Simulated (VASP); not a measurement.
Write the native input for VASP 6.6.1 that does the following.

```yaml
Task: single point
Functional: PBEsol
Potentials_or_basis: VASP PAW PBE potentials, release 64 (Ti_sv, C)
Cutoff: 520 eV
k_mesh: 6 × 6 × 6
Occupations: gaussian, width 0.1 eV
Spin: no spin polarisation
Dipole_correction: no
Further_INCAR_settings: ALGO = Normal; EDIFF = 1e-06; NBANDS = 70
```

The structure of Ti8C5 lies in POSCAR:

```
Ti8C5
1.0
    3.0094454141      1.7375041200      4.8508389985
   -3.0094454141      1.7375041200      4.8508389985
    0.0000000000     -3.4750082399      4.8508389985
Ti C
8 5
Direct
    0.2496626569      0.7612600902      0.2496626569
    0.2496626569      0.2496626569      0.7612600902
    0.7612600902      0.2496626569      0.2496626569
    0.2387399098      0.7503373431      0.7503373431
    0.7503373431      0.2387399098      0.7503373431
    0.7503373431      0.7503373431      0.2387399098
    0.2457057818      0.2457057818      0.2457057818
    0.7542942182      0.7542942182      0.7542942182
    0.0000000000      0.0000000000      0.5000000000
    0.5000000000      0.0000000000      0.0000000000
    0.0000000000      0.5000000000      0.0000000000
    0.5000000000      0.5000000000      0.5000000000
    0.0000000000      0.0000000000      0.0000000000
```

These files were run (other wordings do the same):

INCAR

```
PREC = Accurate ; ENCUT = 520
EDIFF = 1E-6 ; ISMEAR = 0
SIGMA = 0.1 ; LREAL = False
LASPH = True ; NELM = 80
ALGO = Normal ; ISIF = 2
LWAVE = False ; LCHARG = False
GGA = PS ; NBANDS = 70
```

KPOINTS

```
Automatic mesh
0
Gamma
  6 6 6
```

Potentials or basis: VASP PAW PBE potentials, release 64 (Ti_sv, C).

Launch:

```sh
$ cat potpaw_PBE.64/Ti_sv/POTCAR potpaw_PBE.64/C/POTCAR > POTCAR
$ mpirun -np 1 vasp_std > vasp.out
```

It gave:

```yaml
Pressure: 6.0 GPa
Largest_force: 0.029 eV/Å
Band_gap_on_the_k_mesh: zero (bands 58 and 59 overlap by 0.07 eV)
```

Caveat: the cell stands under pressure; the PAW data sets were made with another functional, which shifts forces and pressure a little.

Wall time 5.9 min on 1 thread of Intel(R) Xeon(R) 6975P-C (Granite Rapids) (shared host), peak memory 0.45 GiB.
